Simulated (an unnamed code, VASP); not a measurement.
**KFeAs2 in VASP and in the unnamed code**

Contents of INCAR:

```
PREC = Accurate
ENCUT = 520
EDIFF = 1E-6
ISMEAR = -1
SIGMA = 0.05
LREAL = False
LASPH = True
NELM = 150
ALGO = Normal
ISIF = 2
LWAVE = False
LCHARG = False
ISPIN = 2
MAGMOM = 0 0 0 0
LORBIT = 11
NUPDOWN = 0.0
LMAXMIX = 4
GGA = PE
NBANDS = 26
```

Contents of KPOINTS:

```
Automatic mesh
0
Gamma
  8 8 8
```

POSCAR

```
KFeAs2
1.0
   -1.9803680000      1.9803680000      6.3830190000
    1.9803680000     -1.9803680000      6.3830190000
    1.9803680000      1.9803680000     -6.3830190000
As Fe K
2 1 1
Direct
    0.3307380000      0.3307380000      0.0000000000
    0.6692620000      0.6692620000      0.0000000000
    0.2500000000      0.7500000000      0.5000000000
    0.0000000000      0.0000000000      0.0000000000
```

Contents of input.yaml:

```yaml
crystal:
  lattice:
    - [-1.980368, 1.980368, 6.383019]
    - [1.980368, -1.980368, 6.383019]
    - [1.980368, 1.980368, -6.383019]
  atoms:
    - { symbol: As, position: [0.330738, 0.330738, 0.0] }
    - { symbol: As, position: [0.669262, 0.669262, 0.0] }
    - { symbol: Fe, position: [0.25, 0.75, 0.5] }
    - { symbol: K, position: [0.0, 0.0, 0.0] }
hamiltonian:
  xc: pbe
  pseudopotentials: { kind: paw }
magnetization:
  spin_polarized: true
  initial_magnetization: 0.0
  spin_locking: { lock_magnetization: hard }
kpoints:
  mp_grid: { grid: [8, 8, 8] }
scf:
  occupations: { method: fermi_dirac, width: 0.05 }
  lower_state_search: "off"
output:
  forces: true
  stress: true
  eigenvalues: true
```

Alike in both runs: task single point; functional PBE; k mesh 8 × 8 × 8; occupations fermi-dirac, width 0.05 eV; collinear spin; fixed moment 0 μB.

|  | VASP | unnamed code |
| --- | --- | --- |
| version | VASP 6.6.1 | unnamed code |
| potentials or method | VASP PAW PBE potentials, release 64 (As, Fe, K_sv) | unnamed-code PAW |
| plane-wave cutoff (eV) | 520 | 420 |
| valence electrons in the cell | 27 | 55 |

The unnamed code gave:

| Property | Result |
| --- | --- |
| pressure (GPa) | -0.1 |
| traceless stress, the component that is largest in VASP (GPa) | -0.08 |
| rms of the force components (eV/Å) | 0.012 |

Task: Which values does VASP return?

Result: Pressure (GPa): 0.1; traceless stress, the component that is largest in VASP (GPa): -0.11; rms of the force components (eV/Å): 0.009.

Atom by atom the forces differ by 0.003 eV/Å (rms over components). VASP's potentials hold 27 valence electrons a cell and the unnamed code's 55, so a difference there can come from the potentials and not from the codes.

Time and hardware:

- unnamed code: 14 s of wall time on 2 threads of an Arm Neoverse V2, started by `dft run input.yaml --threads 2 --pin off --max-ram 5632MiB --backend cpu --events-out ev --progress --plain --runs-dir out`.

Each time is that of a single run on a shared host, so it is rough. A time includes anything else that the run computed. The unnamed code was a development build.
